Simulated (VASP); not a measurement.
Write the native input for VASP 6.6.1 that does the following.

| Item | Value |
| --- | --- |
| Task | single point |
| Functional | PBE |
| Potentials or basis | VASP PAW PBE potentials, release 64 (W_sv, C) |
| Cutoff | 520 eV |
| k mesh | 8 × 8 × 1 |
| Occupations | gaussian, width 0.1 eV |
| Spin | no spin polarisation |
| Dipole correction | yes |
| Further INCAR settings | ALGO = Normal; EDIFF = 1e-07; NBANDS = 38 |

The structure of W4C lies in POSCAR:

```
W4C
1.0
    3.1836991688      0.0000000000      0.0000000000
    0.0000000000      3.1836991688      0.0000000000
    0.0000000000      0.0000000000     20.1425775749
W C
4 1
Direct
    0.5000000000      0.5000000000      0.1985843165
    0.0000000000      0.0000000000      0.2776134069
    0.5000000000      0.5000000000      0.3599451800
    0.0000000000      0.0000000000      0.4290700901
    0.1250000000      0.5000000000      0.4822166260
```

These files were run (other wordings do the same):

INCAR

```
PREC = Accurate
ENCUT = 520
EDIFF = 1E-7
ISMEAR = 0
SIGMA = 0.1
LREAL = F
LASPH = T
NELM = 60
ALGO = Normal
ISIF = 2
LWAVE = F
LCHARG = F
LDIPOL = T
IDIPOL = 3
DIPOL = 0.5 0.5 0.349
GGA = PE
NBANDS = 38
```

KPOINTS

```
Automatic mesh
0
Gamma
  8 8 1
```

Potentials or basis: VASP PAW PBE potentials, release 64 (W_sv, C).

Run with:

```console
$ cat potpaw_PBE.64/W_sv/POTCAR potpaw_PBE.64/C/POTCAR > POTCAR
$ mpirun -np 1 vasp_std > vasp.out
```

Results of the run:

| Quantity | Value |
| --- | --- |
| Largest force | 2.599 eV/Å |
| Band gap on the k mesh | zero (bands 30 and 31 overlap by 1.77 eV) |

Caveat: spin-orbit coupling is left out, which moves the levels of the heavy elements.

Run time: 2.1 min on 1 thread of Intel(R) Xeon(R) 6975P-C (Granite Rapids), with other jobs on the host, peak memory 0.36 GiB.
